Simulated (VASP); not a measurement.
A run of VASP 6.6.1:

File INCAR:

```
SYSTEM = SbS5
ALGO = Normal
EDIFF = 1E-7
EDIFFG = -0.01
ENCUT = 600
GGA = PE
IBRION = 2
ISIF = 3
ISMEAR = 0
LASPH = .True.
LCHARG = .False.
LREAL = .False.
LWAVE = .False.
NELM = 80
NSW = 100
PREC = Accurate
SIGMA = 0.1
```

File KPOINTS:

```
k-points
0
Gamma
  8 8 8
  0 0 0
```

POSCAR

```
SbS5
1.0
    0.0000000000      4.6848310058      4.6848310058
    4.6848310058      0.0000000000      4.6848310058
    4.6848310058      4.6848310058      0.0000000000
Sb S
1 5
Direct
    0.2500000000      0.2500000000      0.2500000000
    0.1004288089      0.6987135734      0.1004288089
    0.1004288089      0.1004288089      0.1004288089
    0.6987135734      0.1004288089      0.1004288089
    0.1004288089      0.1004288089      0.6987135734
    0.7500000000      0.7500000000      0.7500000000
```

Potentials or basis: VASP PAW PBE potentials, release 64 (Sb, S).

Command:

```bash
$ cat potpaw_PBE.64/Sb/POTCAR potpaw_PBE.64/S/POTCAR > POTCAR
$ mpirun -np 1 vasp_std > vasp.out
```

Hardware: 1 thread of AMD EPYC 9R45 96-Core Processor (Zen 5), with other jobs on the host.

Q: How long does it take, and how much memory?

A: Wall time 7.8 min on 1 thread of AMD EPYC 9R45 96-Core Processor (Zen 5) (shared host), peak memory 0.46 GiB. Counts: scf iterations 53, k points 29, ion steps 5.
